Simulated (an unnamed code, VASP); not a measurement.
**One calculation of ZnSe, two programs**

File INCAR:

```
SYSTEM = ZnSe
PREC = Accurate ; ENCUT = 500
EDIFF = 1E-6 ; ISMEAR = 0
SIGMA = 0.01 ; LREAL = .FALSE.
LASPH = .TRUE. ; NELM = 120
ALGO = Normal ; ISIF = 2
LWAVE = .FALSE. ; LCHARG = .FALSE.
GGA = PS ; NBANDS = 16
GGA_COMPAT = .FALSE.
```

The input KPOINTS:

```
Automatic mesh
0
G
  8 8 8
  0 0 0
```

Contents of POSCAR:

```
ZnSe
1.0
   -0.0243701221      2.8204990652      2.8448691873
    2.8204990652     -0.0243701221      2.8448691873
    2.7961289432      2.7961289432      0.0000000000
Zn Se
1 1
Direct
   -0.0014439815     -0.0014439815      0.0014439815
    0.2514439815      0.2514439815      0.2485560185
```

Input for the unnamed code:

```yaml
crystal:
  lattice:
    - [-0.0243701221, 2.8204990652, 2.8448691873]
    - [2.8204990652, -0.0243701221, 2.8448691873]
    - [2.7961289432, 2.7961289432, 0.0]
  atoms:
    - { symbol: Zn, position: [-0.0014439815, -0.0014439815, 0.0014439815] }
    - { symbol: Se, position: [0.2514439815, 0.2514439815, 0.2485560185] }
basis:
  ecutwfc: 600.0
kpoints:
  mp_grid: { grid: [8, 8, 8] }
  band_path:
    path:
      - [0.0, 0.0, 0.0]
      - [0.0, 0.0, 0.0]
      - [0.0, 0.0, 0.0]
      - [0.0, 0.0, 0.0]
      - [0.0, 0.0, 0.0]
      - [0.0, 0.0, 0.0]
      - [0.0, 0.0, 0.0]
      - [0.0, 0.0, 0.0]
      - [0.0, 0.0, 0.0]
      - [0.0, 0.0, 0.0]
      - [0.0, 0.0, 0.0]
      - [0.0, 0.0, 0.0]
      - [0.0, 0.0, 0.0]
      - [0.0, 0.0, 0.0]
      - [0.0, 0.0, 0.0]
      - [0.0, 0.0, 0.0]
      - [0.0, 0.0, 0.0]
      - [0.0, 0.0, 0.0]
      - [0.0, 0.0, 0.0]
      - [0.0, 0.0, 0.0]
      - [0.0, 0.0, 0.0]
      - [0.0, 0.0, 0.0]
      - [0.0, 0.0, 0.0]
      - [0.0, 0.0, 0.0]
      - [0.0, 0.0, 0.0]
      - [0.0, 0.0, 0.0]
      - [0.3, 0.3, 0.0]
      - [0.3166666667, 0.3166666667, 0.0]
      - [0.3333333333, 0.3333333333, 0.0]
      - [0.35, 0.35, 0.0]
      - [0.3666666667, 0.3666666667, 0.0]
      - [0.3833333333, 0.3833333333, 0.0]
      - [0.4, 0.4, 0.0]
      - [0.4166666667, 0.4166666667, 0.0]
      - [0.4333333333, 0.4333333333, 0.0]
      - [0.45, 0.45, 0.0]
      - [0.4666666667, 0.4666666667, 0.0]
      - [0.4833333333, 0.4833333333, 0.0]
      - [0.5, 0.5, 0.0]
      - [0.0, 0.3, 0.3]
      - [0.0, 0.3166666667, 0.3166666667]
      - [0.0, 0.3333333333, 0.3333333333]
      - [0.0, 0.35, 0.35]
      - [0.0, 0.3666666667, 0.3666666667]
      - [0.0, 0.3833333333, 0.3833333333]
      - [0.0, 0.4, 0.4]
      - [0.0, 0.4166666667, 0.4166666667]
      - [0.0, 0.4333333333, 0.4333333333]
      - [0.0, 0.45, 0.45]
      - [0.0, 0.4666666667, 0.4666666667]
      - [0.0, 0.4833333333, 0.4833333333]
      - [0.0, 0.5, 0.5]
      - [0.5, 0.5, 0.5]
      - [0.5, 0.5, 0.5]
      - [0.5, 0.5, 0.5]
      - [0.5, 0.5, 0.5]
      - [0.5, 0.5, 0.5]
      - [0.5, 0.5, 0.5]
      - [0.5, 0.5, 0.5]
      - [0.5, 0.5, 0.5]
      - [0.5, 0.5, 0.5]
      - [0.5, 0.5, 0.5]
      - [0.5, 0.5, 0.5]
      - [0.5, 0.5, 0.5]
      - [0.5, 0.5, 0.5]
      - [0.0, 0.0, 0.5]
      - [0.0, 0.0, 0.5]
      - [0.0, 0.0, 0.5]
      - [0.0, 0.0, 0.5]
      - [0.0, 0.0, 0.5]
      - [0.0, 0.0, 0.5]
      - [0.0, 0.0, 0.5]
      - [0.0, 0.0, 0.5]
      - [0.0, 0.0, 0.5]
      - [0.0, 0.0, 0.5]
      - [0.0, 0.0, 0.5]
      - [0.0, 0.0, 0.5]
      - [0.0, 0.0, 0.5]
    npoints: 1
hamiltonian:
  xc: pbesol
  pseudopotentials: { kind: paw, paw: { folder: soft_1 } }
scf:
  occupations: { method: fixed }
  n_extra_bands: 5
output:
  eigenvalues: true
```

Alike in both runs: task single point; functional PBEsol; k mesh 8 × 8 × 8; no spin polarisation.

|  | VASP | unnamed code |
| --- | --- | --- |
| version | VASP 6.6.1 | unnamed code |
| potentials or method | VASP PAW PBE potentials, release 64 (Zn, Se) | scalar-relativistic, plane waves, PAW |
| plane-wave cutoff (eV) | 500 | 600 |
| occupations | gaussian, width 0.01 eV | fixed |
| valence electrons in the cell | 18 | 28 |

|  | VASP | unnamed code | unnamed code less VASP |
| --- | --- | --- | --- |
| gap on the k mesh at the Fermi level (eV) | 1.13 | 1.12 | -0.006 |
| least direct gap on the mesh (eV) | 1.13 | 1.12 | -0.006 |

VASP's potentials were made for PBE, not for PBEsol, and the unnamed code warns of the same on its side. VASP's potentials hold 18 valence electrons a cell and the unnamed code's 28, so a difference there can come from the potentials and not from the codes.

Time and hardware:

- unnamed code: 7 s of wall time on 4 threads of an AMD EPYC 7R43 (Zen 3), started by `dft run input.yaml --threads 4 --pin off --max-ram 10240MiB --backend cpu --events-out ev --progress --plain --runs-dir out`.

Each time is that of a single run on a host shared with other jobs, which can slow it. A time includes anything else that the run computed. The unnamed code was a development build.
